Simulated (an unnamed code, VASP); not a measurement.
# One calculation of AlFe, two programs

```xyz
2
Lattice="2.9100 0.0000 0.0000 0.0000 2.9100 0.0000 0.0000 0.0000 2.9100" Properties=species:S:1:pos:R:3 pbc="T T T"
Al    0.0000    0.0000    0.0000
Fe    1.6550    1.4550    1.4550
```

Alike in both runs: task single point; functional PBE; k mesh 12 × 12 × 12; occupations fermi-dirac, width 0.05 eV; collinear spin.

|  | VASP | unnamed code |
| --- | --- | --- |
| version | VASP 6.6.1 | unnamed code |
| potentials or method | VASP PAW PBE potentials, release 64 (Al, Fe), cutoff 520 eV | all-electron LAPW, scalar-relativistic |

VASP gave:

| Quantity | Value |
| --- | --- |
| pressure (GPa) | -3.2 |
| traceless stress, the component that is largest in VASP (GPa) | -1.99 |
| rms of the force components (eV/Å) | 0.799 |
| net moment per atom (μB) | 0.37 |
| size of the moment on the site where the two differ most (μB) | 0.78 |

**Question.** Estimate the unnamed code's values.

**Answer.** Pressure (GPa): -3.3; traceless stress, the component that is largest in VASP (GPa): -2.00; rms of the force components (eV/Å): 0.797; net moment per atom (μB): 0.37; size of the moment on the site where the two differ most (μB): 0.79.

Site moments also hang on the region over which each program counts them. Atom by atom the forces differ by 0.002 eV/Å (rms over components). The unnamed code ran all-electron here, and VASP with PAW potentials.
